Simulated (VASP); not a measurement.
Here is a VASP 6.6.1 calculation.

INCAR

```
ALGO     = Normal         # electronic algorithm
DIPOL    = 0.5 0.5 0.500
EDIFF    = 1E-6           # SCF threshold, eV
ENCUT    = 520            # plane-wave cutoff, eV
GGA      = PS             # functional
IDIPOL   = 3            
ISIF     = 2              # what is computed and relaxed
ISMEAR   = 0              # smearing method
LASPH    = True           # aspherical terms in the spheres
LCHARG   = False          # write CHGCAR
LDIPOL   = True         
LREAL    = False          # projectors in reciprocal space
LWAVE    = False          # write WAVECAR
NBANDS   = 26             # bands
NELM     = 80             # most SCF steps
PREC     = Accurate       # precision mode
SIGMA    = 0.1            # smearing width, eV
```

Contents of KPOINTS:

```
k-points
0
Gamma
  15 15 1
```

Contents of POSCAR:

```
Ir
1.0
    2.7083818992      0.0000000000      0.0000000000
   -1.3541909496      2.3455275278      0.0000000000
    0.0000000000      0.0000000000     21.6341536815
Ir
4
Direct
    0.6666666667      0.3333333333      0.3466740650
    0.3333333333      0.6666666667      0.4488913550
    0.0000000000      0.0000000000      0.5511086450
    0.6666666667      0.3333333333      0.6533259350
```

Potentials or basis: VASP PAW PBE potentials, release 64 (Ir).

The run is started by

```console
$ cat potpaw_PBE.64/Ir/POTCAR > POTCAR
$ mpirun -np 1 vasp_std > vasp.out
```

Problem. What does it give for the band gap on the k mesh?

Solution. Zero (bands 18 and 19 overlap by 2.18 eV).

Problem. What does it give for the largest force?

Solution. 0.475 eV/Å.

Forces in eV/Å, atoms in the order of the input:
```
Ir   0.000  0.000  0.475
Ir   0.000  0.000 -0.119
Ir   0.000  0.000  0.119
Ir   0.000  0.000 -0.475
```

Caveat: the cell differs from its parent crystal (atoms taken out); the PAW data sets were made with another functional, which shifts forces and pressure a little; spin-orbit coupling is left out, which moves the levels of the heavy elements.

Cost: the PBEsol single point behind this (4 atoms in its input) took 2.1 min of wall time on one MPI rank of Intel Xeon Platinum 8259CL (Skylake/Cascade Lake). The host was shared with other jobs, which can slow a run.
